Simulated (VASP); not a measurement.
# NaCl (Fm-3m) in VASP: further runs

The runs below take NaCl through single point, with PBEsol+D3(BJ).

Program: VASP 6.6.1. These are calculated values, not measurements. Logs are shortened: lines on timing, memory, paths and dates and some standing lists are left out, and cuts for length are marked.

### Step 1. The cell of the first run

It takes space group Fm-3m (No. 225, cubic). Conventional cell: a = 4.821 Å, b = 4.821 Å, c = 4.821 Å, α = 90.00°, β = 90.00°, γ = 90.00°. Within 3.2 Å of Na (site symmetry m-3m) lie 6 Cl at 2.41 Å. Within 3.2 Å of Cl (site symmetry m-3m) lie 6 Na at 2.41 Å.

### Step 2. Single point, PBEsol+D3(BJ)

Contents of INCAR:

```
SYSTEM = NaCl
PREC = Accurate ; ENCUT = 500
EDIFF = 1E-6 ; ISMEAR = 0
SIGMA = 0.02 ; LREAL = .False.
LASPH = .True. ; NELM = 120
ALGO = Normal ; ISIF = 2
LWAVE = .False. ; LCHARG = .False.
GGA = PS ; IVDW = 12
NBANDS = 14 ; GGA_COMPAT = .False.
```

Contents of KPOINTS:

```
Automatic mesh
0
Gamma
  12 12 12
  0 0 0
```

Contents of POSCAR:

```
NaCl
1.0
    0.0000000000      2.4106486504      2.4106486504
    2.4106486504      0.0000000000      2.4106486504
    2.4106486504      2.4106486504      0.0000000000
Na Cl
1 1
Direct
    0.0000000000      0.0000000000      0.0000000000
    0.5000000000      0.5000000000      0.5000000000
```

Potentials or basis: VASP PAW PBE potentials, release 64 (Na_pv, Cl).

On the command line:

```console
$ cat potpaw_PBE.64/Na_pv/POTCAR potpaw_PBE.64/Cl/POTCAR > POTCAR
$ mpirun -np 1 vasp_std > vasp.out
```

OUTCAR:

```text
SYSTEM = NaCl
   PREC = Accurate
   ENCUT = 500
   EDIFF = 1E-6
   ISMEAR = 0
   LREAL = .False.
   LASPH = .True.
   NELM = 120
   ISIF = 2
   GGA = PS
   IVDW = 12
 IVDW          = 12

 ion  position               nearest neighbor table
   1  0.000  0.000  0.000-   2 2.41   2 2.41   2 2.41   2 2.41   2 2.41   2 2.41
   2  0.500  0.500  0.500-   1 2.41   1 2.41   1 2.41   1 2.41   1 2.41   1 2.41

  LATTYP: Found a face centered cubic cell.
 ALAT       =     4.8212973008

  Lattice vectors:

 A1 = (   0.0000000000,   2.4106486504,   2.4106486504)
 A2 = (   2.4106486504,   0.0000000000,   2.4106486504)
 A3 = (   2.4106486504,   2.4106486504,   0.0000000000)

Analysis of symmetry for initial positions (statically):
=====================================================================
 Subroutine PRICEL returns:
 Original cell was already a primitive cell.

 Routine SETGRP: Setting up the symmetry group for a
 face centered cubic supercell.

 Subroutine GETGRP returns: Found 48 space group operations
 (whereof 48 operations were pure point group operations)
 out of a pool of 48 trial point group operations.

The static configuration has the point symmetry O_h .

Analysis of symmetry for dynamics (positions and initial velocities):
=====================================================================
 Subroutine PRICEL returns:
 Original cell was already a primitive cell.

 Routine SETGRP: Setting up the symmetry group for a
 face centered cubic supercell.

 Subroutine GETGRP returns: Found 48 space group operations
 (whereof 48 operations were pure point group operations)
 out of a pool of 48 trial point group operations.

The dynamic configuration has the point symmetry O_h .

 Subroutine INISYM returns: Found 48 space group operations
 (whereof 48 operations are pure point group operations),
 and found     1 'primitive' translations

----------------------------------------------------------------------------------------

                                     Primitive cell

  volume of cell :      28.0177

  direct lattice vectors                    reciprocal lattice vectors
     0.000000000  2.410648650  2.410648650    -0.207413055  0.207413055  0.207413055
     2.410648650  0.000000000  2.410648650     0.207413055 -0.207413055  0.207413055
     2.410648650  2.410648650  0.000000000     0.207413055  0.207413055 -0.207413055

  length of vectors
     3.409172016  3.409172016  3.409172016     0.359249949  0.359249949  0.359249949

  position of ions in fractional coordinates (direct lattice)
     0.000000000  0.000000000  0.000000000
     0.500000000  0.500000000  0.500000000

  ion indices of the primitive-cell ions
   primitive index   ion index
                 1           1
                 2           2

----------------------------------------------------------------------------------------

 KPOINTS: Automatic mesh

Automatic generation of k-mesh.
 Grid dimensions read from file:
 generate k-points for:   12   12   12

 Generating k-lattice:

  Cartesian coordinates                     Fractional coordinates (reciprocal lattice)
    -0.017284421  0.017284421  0.017284421     0.083333333  0.000000000  0.000000000
     0.017284421 -0.017284421  0.017284421     0.000000000  0.083333333  0.000000000
     0.017284421  0.017284421 -0.017284421     0.000000000  0.000000000  0.083333333

  Length of vectors
     0.029937496  0.029937496  0.029937496

  Shift w.r.t. Gamma in fractional coordinates (k-lattice)
     0.000000000  0.000000000  0.000000000

 Subroutine IBZKPT returns following result:
 ===========================================

 Found     72 irreducible k-points:

 Following reciprocal coordinates:
            Coordinates               Weight
  0.000000  0.000000  0.000000      1.000000
  0.083333  0.000000  0.000000      8.000000
  0.166667  0.000000  0.000000      8.000000
  0.250000  0.000000  0.000000      8.000000
  0.333333  0.000000  0.000000      8.000000
  0.416667  0.000000  0.000000      8.000000
[... 16 lines left out ...]
  0.500000  0.166667  0.000000     24.000000
 -0.416667  0.166667  0.000000     24.000000
 [... further k-points ...]
   k-points           NKPTS =     72   k-points in BZ     NKDIM =     72   number of bands    NBANDS=     14
   number of dos      NEDOS =    301   number of ions     NIONS =      2
   total plane-waves  NPLWV =  21952
   dimension x,y,z NGX =    28 NGY =   28 NGZ =   28
   dimension x,y,z NGXF=    56 NGYF=   56 NGZF=   56
   ions per type =               1   1
   NGX,Y,Z   is equivalent  to a cutoff of  13.65, 13.65, 13.65 a.u.
   NGXF,Y,Z  is equivalent  to a cutoff of  27.31, 27.31, 27.31 a.u.
 SYSTEM =  NaCl
   PREC   = accura    normal or accurate (medium, high low for compatibility)
   ISTART =      0    job   : 0-new  1-cont  2-samecut
   ICHARG =      2    charge: 1-file 2-atom 10-const
   ISPIN  =      1    spin polarized calculation?
   LNONCOLLINEAR =      F non collinear calculations
   LSORBIT =      F    spin-orbit coupling
   LASPH  =      T    aspherical Exc in radial PAW
   ENCUT  =  500.0 eV  36.75 Ry    6.06 a.u.   6.22  6.22  6.22*2*pi/ulx,y,z
   NELM   =    120;   NELMIN=  2; NELMDL= -5     # of ELM steps
   EDIFF  = 0.1E-05   stopping-criterion for ELM
   LREAL  =      F    real-space projection
   EDIFFG = 0.1E-04   stopping-criterion for IOM
   NSW    =      0    number of steps for IOM
   IBRION =     -1    ionic relax: 0-MD 1-quasi-New 2-CG
   NFREE  =      0    steps in history (QN), initial steepest desc. (CG)
   ISIF   =      2    stress and relaxation
   ISYM   =      2    0-nonsym 1-usesym 2-fastsym
   POTIM  = 0.5000    time-step for ionic-motion
   TEBEG  =    0.0;   TEEND  =   0.0 temperature during run
   PSTRESS=    0.0 pullay stress
   NELECT =      14.0000    total number of electrons
   NUPDOWN=      -1.0000    fix difference up-down
   EMIN   =  10.00;   EMAX   =-10.00  energy-range for DOS
   EFERMI =   0.00;   METHOD = LEGACY
   ISMEAR =     0;   SIGMA  =   0.02  broadening in eV -4-tet -1-fermi 0-gaus
   EFERMI_NEDOS =   21; number of points for ismear=-14 and -15
   IALGO  =     38    algorithm
   IMIX   =      4    mixing-type and parameters
     AMIX     =   0.40;   BMIX     =  1.00
     AMIX_MAG =   1.60;   BMIX_MAG =  1.00
  volume/ion in A,a.u.               =      14.01        94.54
  Fermi-wavevector in a.u.,A,eV,Ry     =   1.299093  2.454930 22.961774  1.687643
  Thomas-Fermi vector in A             =   2.430379
   LORBIT       =      0    0 simple, 1 ext, 2 COOP (PROOUT), +10 PAW based schemes
   GGA     = PS    functional components
   LHFCALC =     F    Hartree Fock is set to
   AEXX    =    0.0000 exact exchange contribution
   IVDW    =    12    specifies the selected vdW correction
   LEPSILON=     F    determine dielectric tensor
   LRPA    =     F    only Hartree local field effects (RPA)
 non-spin polarized calculation
 Gauss-broadening in eV      SIGMA  =   0.02
  energy-cutoff  :      500.00
  volume of cell :       28.02
 maximum number of plane-waves:       725
 NGX is ok and might be reduce to    28

 number of electron      13.9999997 magnetization

 Free energy of the ion-electron system (eV)
  ---------------------------------------------------
  ext. energy  EPLUGINS =         0.00000000
  ---------------------------------------------------
  free energy    TOTEN  =        -5.88517262 eV

  energy without entropy =       -5.88517262  energy(sigma->0) =       -5.88517262

 E-fermi :   3.1016     XC(G=0): -10.5781

 val. band max:        3.0225076900   @ k =   0.0000   0.0000   0.0000
 cond. band min:       9.8459810939   @ k =   0.5000   0.5000   0.0000
 fundamental gap:      6.8234734039
 Fermi energy:         3.1016017622

 k-point     1 :       0.0000    0.0000    0.0000
  band No.  band energies     occupation
      1     -17.3467      2.00000
      2     -17.3467      2.00000
      3     -17.3467      2.00000
      4     -11.3435      2.00000
      5       3.0225      2.00000
      6       3.0225      2.00000
      7       3.0225      2.00000
      8      10.4696      0.00000
      9      14.0256      0.00000
     10      14.0256      0.00000
     11      14.0256      0.00000
     12      17.0279      0.00000
     13      17.0279      0.00000
     14      19.1493      0.00000

 k-point     2 :       0.0833    0.0000    0.0000
  band No.  band energies     occupation
      1     -17.3656      2.00000
      2     -17.3475      2.00000
      3     -17.3475      2.00000
      4     -11.2655      2.00000
      5       2.6699      2.00000
      6       2.9688      2.00000
      7       2.9688      2.00000
      8      10.7994      0.00000
      9      13.7563      0.00000
     10      14.1875      0.00000
     11      14.1875      0.00000
     12      16.9745      0.00000
     13      16.9745      0.00000
     14      19.8661      0.00000

 k-point     3 :       0.1667    0.0000    0.0000
  band No.  band energies     occupation
      1     -17.4157      2.00000
      2     -17.3496      2.00000
      3     -17.3496      2.00000
      4     -11.0474      2.00000
      5       1.8194      2.00000
      6       2.8272      2.00000
      7       2.8272      2.00000
      8      11.3422      0.00000
      9      13.5963      0.00000
     10      14.5699      0.00000
     11      14.5699      0.00000
     12      16.9697      0.00000
     13      16.9697      0.00000
     14      21.4230      0.00000

 k-point     4 :       0.2500    0.0000    0.0000
  band No.  band energies     occupation
      1     -17.4810      2.00000
      2     -17.3524      2.00000
      3     -17.3524      2.00000
      4     -10.7344      2.00000
      5       0.8159      2.00000
      6       2.6442      2.00000
      7       2.6442      2.00000
      8      11.2987      0.00000
      9      14.4402      0.00000
     10      14.8560      0.00000
     11      14.8560      0.00000
     12      17.4166      0.00000
     13      17.4166      0.00000
     14      22.1974      0.00000

 k-point     5 :       0.3333    0.0000    0.0000
  band No.  band energies     occupation
      1     -17.5429      2.00000
      2     -17.3551      2.00000
      3     -17.3551      2.00000
      4     -10.3988      2.00000
      5      -0.0894      2.00000
      6       2.4719      2.00000
      7       2.4719      2.00000
      8      10.9861      0.00000
      9      14.8732      0.00000
     10      14.8732      0.00000
     11      15.8417      0.00000
[... 276 lines left out ...]
 k-point    22 :       0.4167    0.1667    0.0000
  band No.  band energies     occupation
      1     -17.5358      2.00000
      2     -17.3756      2.00000
      3     -17.3712      2.00000
      4     -10.2266      2.00000
      5      -0.1747      2.00000
      6       1.9007      2.00000
      7       2.2064      2.00000
      8      11.4953      0.00000
      9      14.2497      0.00000
     10      14.7085      0.00000
     11      15.8275      0.00000
     12      19.4204      0.00000
     13      20.4338      0.00000
     14      23.6819      0.00000

 k-point    23 :       0.5000    0.1667    0.0000
  band No.  band energies     occupation
      1     -17.5610      2.00000
      2     -17.3837      2.00000
      3     -17.3690      2.00000
      4     -10.0457      2.00000
      5      -0.5528      2.00000
      6       1.6820      2.00000
      7       2.1639      2.00000
      8      11.5149      0.00000
      9      14.0500      0.00000
     10      15.6660      0.00000
     11      15.8195      0.00000
     12      20.6875      0.00000
     13      21.1945      0.00000
     14      23.4633      0.00000

 k-point    24 :      -0.4167    0.1667    0.0000
  band No.  band energies     occupation
      1     -17.5653      2.00000
      2     -17.3902      2.00000
      3     -17.3643      2.00000
      4     -10.0120      2.00000
      5      -0.6033      2.00000
      6       1.5754      2.00000
      7       2.2011      2.00000
      8      11.6538      0.00000
      9      13.9486      0.00000
     10      15.5790      0.00000
     11      16.3935      0.00000
     12      19.8023      0.00000
     13      21.2704      0.00000
     14      23.3050      0.00000

 [... further k-points ...]

------------------------ aborting loop because EDIFF is reached ----------------------------------------

 Edisp (eV)   -0.62228

 E8    (eV) :    -0.4009

  FORCE on cell =-STRESS in cart. coord.  units (eV):
  Direction    XX          YY          ZZ          XY          YZ          ZX
  --------------------------------------------------------------------------------------
  -------------------------------------------------------------------------------------
  Total       5.33395     5.33395     5.33395    -0.00000     0.00000     0.00000
  in kB     305.01950   305.01950   305.01950    -0.00000     0.00000     0.00000
  external pressure =      305.02 kB  Pullay stress =        0.00 kB

 VOLUME and BASIS-vectors are now :
 -----------------------------------------------------------------------------
  energy-cutoff  :      500.00
  volume of cell :       28.02
      direct lattice vectors                 reciprocal lattice vectors
     0.000000000  2.410648650  2.410648650    -0.207413055  0.207413055  0.207413055
     2.410648650  0.000000000  2.410648650     0.207413055 -0.207413055  0.207413055
     2.410648650  2.410648650  0.000000000     0.207413055  0.207413055 -0.207413055

 POSITION                                       TOTAL-FORCE (eV/Angst)
 -----------------------------------------------------------------------------------
      0.00000      0.00000      0.00000         0.000000      0.000000      0.000000
      2.41065      2.41065      2.41065        -0.000000     -0.000000     -0.000000
 -----------------------------------------------------------------------------------
    total drift:                                0.000000      0.000000      0.000000

  FREE ENERGIE OF THE ION-ELECTRON SYSTEM (eV)
  ---------------------------------------------------
  free  energy   TOTEN  =        -6.5074565397 eV

  energy  without entropy=       -6.5074565397  energy(sigma->0) =       -6.50745654
```

Run time: 23 s. Hardware: 1 thread of Intel Xeon 8481C, shared host; peak memory 0.17 GiB.

What came out:

```yaml
Free_energy: -6.5075 eV
Pressure: 30.5 GPa
Band_gap_on_the_k_mesh: 6.82 eV (least direct gap 7.45 eV)
Dispersion_energy_per_atom: -0.311 eV
```

Caveat: the cell stands under pressure; the PAW data sets were made with another functional, which shifts forces and pressure a little. A k mesh can miss the band edges.

[end of part 1 of 2]
